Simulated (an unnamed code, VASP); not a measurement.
## One calculation of Ag, two programs

```xyz
4
Lattice="-1.6557 1.6557 -1.6557 -1.6557 -1.6557 1.6557 0.0000 8.0024 5.2428" Properties=species:S:1:pos:R:3 pbc="T T T"
Ag    0.0000    5.7948    5.7948
Ag   -1.6557    0.8278    0.8278
Ag    0.0000    2.4835    2.4835
Ag   -1.6557    4.1391    4.1391
```

Alike in both runs: task single point; functional PBEsol; k mesh 17 × 17 × 5; occupations gaussian, width 0.15 eV; no spin polarisation.

```csv
,VASP,unnamed code
version,VASP 6.6.1,unnamed code
potentials or method,"VASP PAW PBE potentials, release 64 (Ag)","scalar-relativistic, plane waves, PAW"
plane-wave cutoff (eV),520,420
valence electrons in the cell,44,76
```

```tsv
	VASP	unnamed code	unnamed code less VASP
gap on the k mesh at the Fermi level (eV)	none	none	-
pressure (GPa)	-2.7	-2.5	+0.17
traceless stress, the component that is largest in VASP (GPa)	7.34	7.43	+0.091
rms of the force components (eV/Å)	1.136	1.151	+0.0155
```

VASP's potentials were made for PBE, not for PBEsol. Atom by atom the forces differ by 0.015 eV/Å (rms over components). A gap of «none» marks a metal or a gap that the smearing closes. The functional is the same, so the differences come from potentials, cutoffs and numerics. VASP's potentials hold 44 valence electrons a cell and the unnamed code's 76, so a difference there can come from the potentials and not from the codes.

Cost of the runs:

- unnamed code: 22 s of wall time on 2 threads of an Arm Neoverse V2, started by `dft run input.yaml --threads 2 --pin off --max-ram 5120MiB --backend cpu --events-out ev --progress --plain --runs-dir out`.

Each time is that of a single run on a shared host, so it is rough. A run may also have computed things that aren't shown. The unnamed code was a development build.
